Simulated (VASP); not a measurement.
Here is a VASP 6.6.1 calculation.

INCAR

```
PREC = Accurate ; ENCUT = 520
EDIFF = 1E-6 ; ISMEAR = -1
SIGMA = 0.02 ; LREAL = Auto
LASPH = True ; NELM = 120
ALGO = Normal ; ISIF = 2
LWAVE = False ; LCHARG = False
GGA = PE ; IVDW = 12
NBANDS = 86 ; GGA_COMPAT = False
```

Contents of KPOINTS:

```
Automatic mesh
0
Gamma
  1 1 1
```

The input POSCAR:

```
H2CO
1.0
    8.1882440000      0.0000000000      0.0000000000
    0.0000000000      8.1882440000      0.0000000000
    0.0000000000      0.0000000000      8.1882440000
O C H
10 10 20
Direct
    0.0596587009      0.5578485448      0.5749706530
    0.3792632462      0.8059603500      0.2443014644
    0.5086804936      0.6818433842      0.6758225573
    0.0666565383      0.8988496190      0.8630299732
    0.7832814948      0.7087233844      0.0822398551
    0.8033834849      0.2340428546      1.1701165720
    0.1229934037     -0.0132018538      0.4644707705
    0.2395507511      0.2430924140      1.0753954083
    0.5090102347      0.3308279529      0.3461792296
    0.4740332604      0.0916313681      0.7486708994
    0.1847404645      0.5186215750      0.5087171315
    0.4970784945      0.8963826676      0.2605564758
    0.6326142699      0.6195223298      0.7222061287
    0.1563827360      0.7831960064      0.8615033944
    0.8811535172      0.6437644017      0.1717462254
    0.8106011496      0.1467591830      1.0569787613
    0.1252649530      0.0591579831      0.3337101337
    0.2222332407      0.2565018825      0.9291735811
    0.5055418476      0.4216532873      0.2282052171
    0.4360153410      0.0930968838      0.6069311076
    0.3028976665      0.5103902619      0.5712091628
    0.1927030997      0.4547617291      0.3942237188
    0.5939368685      0.8597569882      0.3505269262
    0.5050533423      1.0187043767      0.2050867072
    0.6383908442      0.5100605209      0.7975336348
    0.7440667376      0.6770926709      0.6952528527
    0.2410406920      0.7521637118      0.7661349613
    0.1796111596      0.7179194953      0.9790621774
    0.8455048482      0.5720640469      0.2761275800
    1.0235283658      0.6606178321      0.1597412095
    0.8045314722      0.2008122865      0.9243251667
    0.8282972515      0.0098922309      1.0702661035
    0.1527433721      0.1854365844      0.3072942135
    0.0842671518      0.0001099137      0.2105335405
    0.2496505966      0.3798983030      0.8660953435
    0.1748604463      0.1509603280      0.8603065566
    0.4320828739      0.5285748690      0.2026197558
    0.5855834291      0.4246575945      0.1253626541
    0.3742316423      0.2012153033      0.5486890718
    0.4400577218     -0.0165725399      0.5316524520
```

Potentials or basis: VASP PAW PBE potentials, release 64 (O, C, H).

Run with:

```bash
$ cat potpaw_PBE.64/O/POTCAR potpaw_PBE.64/C/POTCAR potpaw_PBE.64/H/POTCAR > POTCAR
$ mpirun -np 1 vasp_gam > vasp.out
```

(1) What does it give for the pressure?

(2) What does it give for the band gap on the k mesh?

(3) What does it give for the largest force?

(4) Predict the dispersion energy per atom.

Results:

(1) 1.9 GPa.

(2) 2.73 eV.

(3) 4.704 eV/Å.

(4) -0.041 eV.

Caveat: the k points lie up to 0.77 Å⁻¹ apart.

Cost: the PBE+D3(BJ) single point behind this (40 atoms in its input) took 85 s on one MPI rank of Intel Xeon 8481C. The host was shared with other jobs, which can slow a run.
